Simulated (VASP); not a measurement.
Write the native input for VASP 6.6.1 that does the following.

```
Task                   : relaxation of the atoms
Functional             : PBE
Potentials or basis    : VASP PAW PBE potentials, release 64 (Os, H)
Cutoff                 : 520 eV
k mesh                 : 3 × 2 × 3
Occupations            : fermi-dirac, width 0.05 eV
Spin                   : no spin polarisation
Dipole correction      : no
Further INCAR settings : ALGO = Normal; EDIFF = 1e-06; IBRION = 2; EDIFFG = -0.08; NSW = 45
```

The structure of HOs12 (a cell with a defect) lies in POSCAR:

```
HOs12
1.0
    5.4800000000      0.0000000000      0.0000000000
   -4.1100000000      7.1187290000      0.0000000000
    0.0000000000      0.0000000000      4.3264600000
Os H
12 1
Direct
    0.0000000000      0.0000000000      0.0000000000
    0.1666667000      0.2222222000      0.5000000000
    0.0000000000      0.3333333000      0.0000000000
    0.1666667000      0.5555556000      0.5000000000
    0.0000000000      0.6666667000      0.0000000000
    0.1666667000      0.8888889000      0.5000000000
    0.5000000000      0.0000000000      0.0000000000
    0.6666667000      0.2222222000      0.5000000000
    0.5000000000      0.3333333000      0.0000000000
    0.6666667000      0.5555556000      0.5000000000
    0.5000000000      0.6666667000      0.0000000000
    0.6666667000      0.8888889000      0.5000000000
    0.3428714000      0.1130899000      0.2550397000
```

The input as run:

INCAR

```
ALGO = Normal
EDIFF = 1E-6
EDIFFG = -0.08
ENCUT = 520
GGA = PE
IBRION = 2
ISIF = 2
ISMEAR = -1
LASPH = T
LCHARG = F
LREAL = F
LWAVE = F
NELM = 100
NSW = 45
PREC = Accurate
SIGMA = 0.05
```

KPOINTS

```
k-points
0
Gamma
  3 2 3
```

Potentials or basis: VASP PAW PBE potentials, release 64 (Os, H).

Launch:

```console
$ cat potpaw_PBE.64/Os/POTCAR potpaw_PBE.64/H/POTCAR > POTCAR
$ mpirun -np 1 vasp_std > vasp.out
```

It gave:

```json
{"Energy gained by relaxing": "12.0 meV/atom", "Ionic steps": "6", "Pressure after relaxing": "12.8 GPa", "Largest force after relaxing": "0.076 eV/Å", "Band gap on the k mesh": "zero (an odd number of electrons rules out a gap without spin polarisation)"}
```

Caveat: the k points lie up to 0.48 Å⁻¹ apart, too coarse for converged energies and pressures of a metal; spin-orbit coupling is left out, which moves the levels of the heavy elements; the relaxation stopped at a loose force limit of 0.08 eV/Å, so its end isn't a converged minimum.

Wall time 14 min on 1 thread of Intel Xeon 8481C, on a shared host, peak memory 0.32 GiB.
